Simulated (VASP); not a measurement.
Set up this calculation in VASP 6.6.1, as the native input.

| Item | Value |
| --- | --- |
| Task | relaxation of cell and atoms |
| Functional | PBE |
| Potentials or basis | VASP PAW PBE potentials, release 64 (Na_pv, Sc_sv) |
| Cutoff | 600 eV |
| k mesh | 10 × 10 × 10 |
| Occupations | gaussian, width 0.1 eV |
| Spin | no spin polarisation |
| Dipole correction | no |
| Further INCAR settings | ALGO = Fast; EDIFF = 1e-06; IBRION = 2; EDIFFG = -0.01; NSW = 100; ISIF = 3 |

The structure of NaSc lies in POSCAR:

```
NaSc
1.0
    0.0000000000      3.8596149206      3.8596149206
    3.8596149206      0.0000000000      3.8596149206
    3.8596149206      3.8596149206      0.0000000000
Na Sc
2 2
Direct
    0.0000000000      0.0000000000      0.0000000000
    0.2500000000      0.2500000000      0.2500000000
    0.5000000000      0.5000000000      0.5000000000
    0.7500000000      0.7500000000      0.7500000000
```

One way to write it, as run:

INCAR

```
SYSTEM = NaSc
PREC = Accurate
ENCUT = 600
EDIFF = 1E-6
ISMEAR = 0
SIGMA = 0.1
LREAL = .FALSE.
LASPH = .TRUE.
NELM = 60
ALGO = Fast
ISIF = 3
LWAVE = .FALSE.
LCHARG = .FALSE.
GGA = PE
IBRION = 2
NSW = 100
EDIFFG = -0.01
```

KPOINTS

```
Automatic mesh
0
G
  10 10 10
  0 0 0
```

Potentials or basis: VASP PAW PBE potentials, release 64 (Na_pv, Sc_sv).

Run with:

```bash
$ cat potpaw_PBE.64/Na_pv/POTCAR potpaw_PBE.64/Sc_sv/POTCAR > POTCAR
$ mpirun -np 1 vasp_std > vasp.out
```

Results of the run:

```json
{"Relaxed volume": "28.79 Å³/atom", "Relaxed cell": "a = 5.461 Å, b = 5.461 Å, c = 5.461 Å, α = 60.00°, β = 60.00°, γ = 60.00°", "Space group after relaxing (to 0.1 Å)": "Fd-3m (No. 227)", "Energy gained by relaxing": "0.0 meV/atom", "Ionic steps": "2", "Pressure after relaxing": "0.0 GPa", "Band gap on the k mesh": "zero (bands 18 and 19 overlap by 0.18 eV)"}
```

It took 22 min on 1 thread of Intel Xeon 8259CL, on a shared host, peak memory 0.41 GiB.
